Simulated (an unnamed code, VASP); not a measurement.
Two plane-wave programs on Cr

```xyz
3
Lattice="4.2594 0.0000 0.0000 -2.1297 3.6887 0.0000 0.0000 0.0000 2.2880" Properties=species:S:1:pos:R:3 pbc="T T T"
Cr    4.2594    0.0000    0.0000
Cr    0.0000    2.4592    1.1440
Cr    2.1297    1.2296    1.1440
```

Alike in both runs: task single point; functional LDA; k mesh 10 × 10 × 16; occupations fermi-dirac, width 0.1 eV; no spin polarisation.

|  | VASP | unnamed code |
| --- | --- | --- |
| version | VASP 6.6.1 | unnamed code |
| potentials or method | VASP PAW LDA potentials, release 64 (Cr_pv), cutoff 520 eV | plane waves (420 eV) with PAW, scalar-relativistic |
| valence electrons in the cell | 36 | 42 |

VASP gave:

* pressure (GPa): -17.9
* traceless stress, the component that is largest in VASP (GPa): -0.52

What did the unnamed code give for the same quantities?

Pressure (GPa): -18.0; traceless stress, the component that is largest in VASP (GPa): -0.54.

LDA's correlation is that of Perdew and Zunger in VASP and of Perdew and Wang (1992) in the unnamed code. VASP's potentials hold 36 valence electrons a cell and the unnamed code's 42, so a difference there can come from the potentials and not from the codes.

Time and hardware:

- unnamed code: 3.8 s of wall time on 2 threads of an Arm Neoverse V2.

Each run was timed once on a shared host, so it is rough. A run may also have computed things that aren't shown. The unnamed code was a development build.
